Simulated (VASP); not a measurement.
**CaC: single point with PBE**

CaC:

```
Ca C
1.0
     0.00000    2.43954    2.43954
     2.43954    0.00000    2.43954
     2.43954    2.43954    0.00000
Ca C
1 1
Cartesian
  0.0000 0.0000 0.0000
  2.4395 2.4395 2.4395
```

| Quantity | Value |
| --- | --- |
| Program | VASP 6.6.1 |
| Task | single point |
| Functional | PBE |
| Potentials or basis | VASP PAW PBE potentials, release 64 (Ca_sv, C) |
| Cutoff | 600 eV |
| k mesh | 10 × 10 × 10 |
| Occupations | fermi-dirac, width 0.01 eV |
| Spin | no spin polarisation |
| Dipole correction | no |
| Further INCAR settings | ALGO = Normal; EDIFF = 1e-06; NBANDS = 14 |

The pressure is 20.5 GPa and the band gap on the k mesh is zero (bands 7 and 8 overlap by 2.13 eV).

Levels at points of the mesh, in eV from the Fermi level:
| k point | band 3 | band 4 | band 5 | band 6 | band 7 | band 8 | band 9 | band 10 | band 11 | band 12 |
| --- | --- | --- | --- | --- | --- | --- | --- | --- | --- | --- |
| (0.00, 0.00, 0.00) | -18.85 | -18.85 | -9.61 | 1.78 | 1.78 | 1.78 | 5.18 | 5.18 | 5.18 | 6.63 |
| (0.50, 0.00, 0.00) | -18.91 | -18.91 | -7.39 | -2.71 | -0.36 | -0.36 | 7.72 | 7.90 | 7.90 | 8.14 |
| (0.50, 0.50, 0.00) | -19.08 | -19.08 | -8.42 | -0.87 | 0.95 | 0.95 | 2.43 | 7.89 | 8.85 | 8.85 |

Run time: 27 s on 1 thread of Intel Xeon 8481C, on a shared host, peak memory 0.17 GiB.

Caveat: the cell stands under pressure.
